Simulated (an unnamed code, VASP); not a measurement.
# SiO2: VASP beside the unnamed code

```
Si O
1.0
     4.03050    0.00000    0.00000
     0.00000    4.03050    0.00000
     0.00000    0.00000    2.85290
Si O
2 4
Direct
  0.50000 0.50000 0.50000
  0.00000 0.00000 0.00000
  0.69443 0.69443 0.00000
  0.19443 0.80557 0.50000
  0.30557 0.30557 0.00000
  0.80557 0.19443 0.50000
```

Alike in both runs: task single point; functional LDA; k mesh 6 × 6 × 8; occupations gaussian, width 0.05 eV; no spin polarisation.

|  | VASP | unnamed code |
| --- | --- | --- |
| version | VASP 6.6.1 | unnamed code |
| potentials or method | VASP PAW LDA potentials, release 64 (Si, O), cutoff 520 eV | scalar-relativistic, plane waves, PAW |
| valence electrons in the cell | 32 | 32 |

The unnamed code gave:

* gap on the k mesh at the Fermi level (eV): 5.21
* least direct gap on the mesh (eV): 5.21
* pressure (GPa): -5.0
* traceless stress, the component that is largest in VASP (GPa): -28.15
* rms of the force components (eV/Å): 0.219

Question: Which values does VASP return?

Answer: gap on the k mesh at the Fermi level (eV): 5.17; least direct gap on the mesh (eV): 5.17; pressure (GPa): -4.0; traceless stress, the component that is largest in VASP (GPa): -28.00; rms of the force components (eV/Å): 0.215.

LDA's correlation is that of Perdew and Zunger in VASP and of Perdew and Wang (1992) in the unnamed code. Atom by atom the forces differ by 0.004 eV/Å (rms over components).

Cost of the runs:

|  | VASP | unnamed code |
| --- | --- | --- |
| wall time | not given | 3.6 s |
| run on | 1 core | 2 threads |
| processor | Intel Xeon Platinum 8259CL (Skylake/Cascade Lake) | Arm Neoverse N1 |
| launch command | `mpirun -np 1 vasp_std > vasp.out` | `dft run input.yaml --threads 2 --pin off --max-ram 4096MiB --backend cpu --events-out ev --progress --plain --runs-dir out` |

Each time is that of a single run on a shared host, so it is rough. A time includes anything else that the run computed. The unnamed code was a development build. These times show the scale of the cost.
